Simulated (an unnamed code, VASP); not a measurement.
Two plane-wave programs on TaN

INCAR

```
SYSTEM = TaN
  PREC = Accurate
  ENCUT = 520
  EDIFF = 1E-7
  ISMEAR = 0
  SIGMA = 0.15
  LREAL = .False.
  LASPH = .True.
  NELM = 60
  ALGO = Normal
  ISIF = 2
  LWAVE = .False.
  LCHARG = .False.
  GGA = PS
  NBANDS = 15
```

The input KPOINTS:

```
Automatic mesh
0
Gamma
  18 18 16
  0 0 0
```

POSCAR

```
TaN
1.0
    2.9379988584      0.0000000000      0.0000000000
   -1.4689994292      2.5443816477      0.0000000000
    0.0000000000      0.0000000000      2.8830000000
Ta N
1 1
Direct
    0.3258461564      0.6516923128      0.4887692346
    0.0000000000      0.0000000000      0.0000000000
```

Input for the unnamed code:

```yaml
crystal:
  lattice:
    - [2.9379988584, 0.0, 0.0]
    - [-1.4689994292, 2.5443816477, 0.0]
    - [0.0, 0.0, 2.883]
  atoms:
    - { symbol: Ta, position: [0.3258461564, 0.6516923128, 0.4887692346] }
    - { symbol: "N", position: [0.0, 0.0, 0.0] }
basis:
  ecutwfc: 420
kpoints:
  mp_grid: { grid: [18, 18, 16] }
hamiltonian:
  xc: pbesol
scf:
  occupations: { method: gaussian, width: 0.15 }
output:
  forces: true
  stress: true
  eigenvalues: true
```

Change from the starting cell: all Ta atoms moved +0.050 Å, as atom 1 towards its neighbour atom 2 (N) at 2.226 Å.

Alike in both runs: task single point; functional PBEsol; k mesh 18 × 18 × 16; occupations gaussian, width 0.15 eV; no spin polarisation.

|  | VASP | unnamed code |
| --- | --- | --- |
| version | VASP 6.6.1 | unnamed code |
| potentials or method | VASP PAW PBE potentials, release 64 (Ta_pv, N) | scalar-relativistic, plane waves, PAW |
| plane-wave cutoff (eV) | 520 | 420 |
| valence electrons in the cell | 16 | 18 |

The unnamed code gave:

```
gap on the k mesh at the Fermi level (eV)                     : none
pressure (GPa)                                                : -4.4
traceless stress, the component that is largest in VASP (GPa) : -0.56
rms of the force components (eV/Å)                            : 0.390
```

Estimate VASP's values.

gap on the k mesh at the Fermi level (eV): none; pressure (GPa): -3.7; traceless stress, the component that is largest in VASP (GPa): -0.66; rms of the force components (eV/Å): 0.393.

VASP's potentials were made for PBE, not for PBEsol. Atom by atom the forces differ by 0.003 eV/Å (rms over components). A gap of «none» marks a metal or a gap that the smearing closes. The functional is the same, so the differences come from potentials, cutoffs and numerics. VASP's potentials hold 16 valence electrons a cell and the unnamed code's 18, so a difference there can come from the potentials and not from the codes.

Spin-orbit coupling is off throughout.

Run times:

|  | unnamed code | VASP |
| --- | --- | --- |
| wall time | 73 s | not given |
| run on | 1 thread | 1 core |
| processor | Intel Xeon at 2.5 GHz (Skylake/Cascade Lake) | Intel Xeon Platinum 8259CL (Skylake/Cascade Lake) |
| launch command | `dft run input.yaml --threads 1 --pin off --max-ram 2560MiB --backend cpu --events-out ev --progress --plain --runs-dir out` | `mpirun -np 1 vasp_std > vasp.out` |

Each run was timed once on a host shared with other jobs, which can slow it. A run may also have computed things that aren't shown. The unnamed code was a development build. These times show the scale of the cost.
